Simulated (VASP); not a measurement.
Input of a VASP 6.6.1 run:

The input INCAR:

```
SYSTEM = GaP
PREC = Accurate
ENCUT = 500
EDIFF = 1E-6
ISMEAR = 0
SIGMA = 0.01
LREAL = .False.
LASPH = .True.
NELM = 120
ALGO = Normal
ISIF = 2
LWAVE = .False.
LCHARG = .False.
GGA = PS
NBANDS = 16
GGA_COMPAT = .False.
```

The input KPOINTS:

```
Automatic mesh
0
Gamma
  4 4 4
  0 0 0
```

File POSCAR:

```
GaP
1.0
    0.0213802779      2.7136230507      2.6922427728
    2.7136230507      0.0213802779      2.6922427728
    2.7350033286      2.7350033286      0.0000000000
Ga P
1 1
Direct
    0.0011923178      0.0011923178     -0.0011923178
    0.2488076822      0.2488076822      0.2511923178
```

Potentials or basis: VASP PAW PBE potentials, release 64 (Ga_d, P).

Command:

```console
$ cat potpaw_PBE.64/Ga_d/POTCAR potpaw_PBE.64/P/POTCAR > POTCAR
$ mpirun -np 1 vasp_std > vasp.out
```

(1) What does it give for the largest force?

(2) Estimate the band gap on the k mesh.

(3) What does it give for the pressure?

Results:

(1) 0.009 eV/Å.

(2) 1.29 eV (least direct gap 1.85 eV).

(3) 1.6 GPa.

Caveat: the k points lie up to 0.51 Å⁻¹ apart; the PAW data sets were made with another functional, which shifts forces and pressure a little.

Timing: the PBEsol single point behind this (2 atoms in its input) needed 17 s of wall time on one MPI rank of Intel Xeon 8259CL. The host was shared with other jobs, which can slow a run.
